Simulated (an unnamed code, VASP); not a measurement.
# Al64O: VASP beside the unnamed code

```
CELL_PARAMETERS angstrom
0.00000 8.07786 8.07786
8.07786 0.00000 8.07786
8.07786 8.07786 0.00000
ATOMIC_POSITIONS crystal
Al 0.00024 0.99787 0.00083
Al 0.99977 0.99981 0.25015
Al 0.99925 0.00168 0.49942
Al 0.99977 0.99981 0.75002
Al 0.99816 0.24796 0.00191
Al 0.99926 0.24909 0.25200
Al 0.99924 0.24909 0.49943
Al 0.99816 0.24795 0.75173
Al 0.99813 0.50142 0.00193
Al 0.99976 0.49968 0.25017
Al 0.99812 0.50142 0.49830
Al 0.98411 0.50500 0.75533
Al 0.00023 0.75050 0.00082
Al 0.00024 0.75049 0.24821
Al 0.99814 0.75160 0.49830
Al 0.99815 0.75159 0.75173
Al 0.25025 0.99644 0.00265
Al 0.24985 0.99982 0.25016
Al 0.24986 0.99982 0.49993
Al 0.25024 0.99643 0.75042
Al 0.25157 0.24796 0.00191
Al 0.24985 0.24959 0.25018
Al 0.25157 0.24795 0.49833
Al 0.25523 0.23393 0.75529
Al 0.25024 0.50008 0.00267
Al 0.25022 0.50008 0.24680
Al 0.25517 0.50500 0.48429
Al 0.25515 0.50498 0.75533
Al 0.25133 0.74925 0.99959
Al 0.25022 0.75235 0.24678
Al 0.25156 0.75158 0.49831
Al 0.25024 0.75233 0.75042
Al 0.50065 0.99787 0.00083
Al 0.49895 0.00004 0.25038
Al 0.50065 0.99789 0.50041
Al 0.50252 0.99642 0.75041
Al 0.50065 0.25006 0.00084
Al 0.50065 0.25006 0.24822
Al 0.50177 0.24795 0.49831
Al 0.50176 0.24796 0.75172
Al 0.49943 0.50115 0.99960
Al 0.50250 0.50007 0.24679
Al 0.50176 0.50142 0.49830
Al 0.50249 0.50009 0.75041
Al 0.49941 0.74925 0.99962
Al 0.50066 0.75050 0.24821
Al 0.50066 0.75052 0.50037
Al 0.49942 0.74925 0.75150
Al 0.75019 0.00004 0.99912
Al 0.75019 0.00004 0.25039
Al 0.75001 0.99980 0.49992
Al 0.75000 0.99981 0.75003
Al 0.74803 0.25008 0.00082
Al 0.75000 0.24959 0.25015
Al 0.75182 0.24909 0.49942
Al 0.75000 0.24959 0.75002
Al 0.74661 0.50008 0.00267
Al 0.75000 0.49970 0.25016
Al 0.74999 0.49970 0.49992
Al 0.74660 0.50008 0.75041
Al 0.74804 0.75048 0.00082
Al 0.75021 0.74880 0.25037
Al 0.74804 0.75049 0.50042
Al 0.74662 0.75233 0.75041
O 0.18739 0.43722 0.68755
```

Alike in both runs: functional PBE; k mesh 2 × 2 × 2; occupations methfessel-paxton of order 1, width 0.1 eV; no spin polarisation.

The unnamed code relaxed the structure, and its values are those at the end. VASP's run is a single point on that final structure, the one shown.

|  | VASP | unnamed code |
| --- | --- | --- |
| version | VASP 6.6.1 | unnamed code |
| potentials or method | VASP PAW PBE potentials, release 64 (Al, O) | plane-wave PAW DFT |
| plane-wave cutoff (eV) | 520 | 420 |
| valence electrons in the cell | 198 | 198 |

```tsv
	VASP	unnamed code	unnamed code less VASP
rms of the force components (eV/Å)	0.004	0.003	-0.0009
```

Run times:

|  | VASP | unnamed code |
| --- | --- | --- |
| wall time | not given | 49 s |
| run on | 1 MPI rank | 8 threads |
| processor | AMD EPYC 7R13 (Zen 3) | Intel Xeon at 2.7 GHz |
| GPUs | 1 NVIDIA H100 GPU | none |
| launch command | `mpirun -np 1 vasp_std > vasp.out` | `dft run input.yaml --threads 8 --pin off --max-ram 19783MiB --backend cpu --events-out ev --progress --plain --runs-dir out` |

Each run was timed once on a shared host, so it is rough. The unnamed code's time covers its whole relaxation, of 5 steps. The unnamed code was a development build.
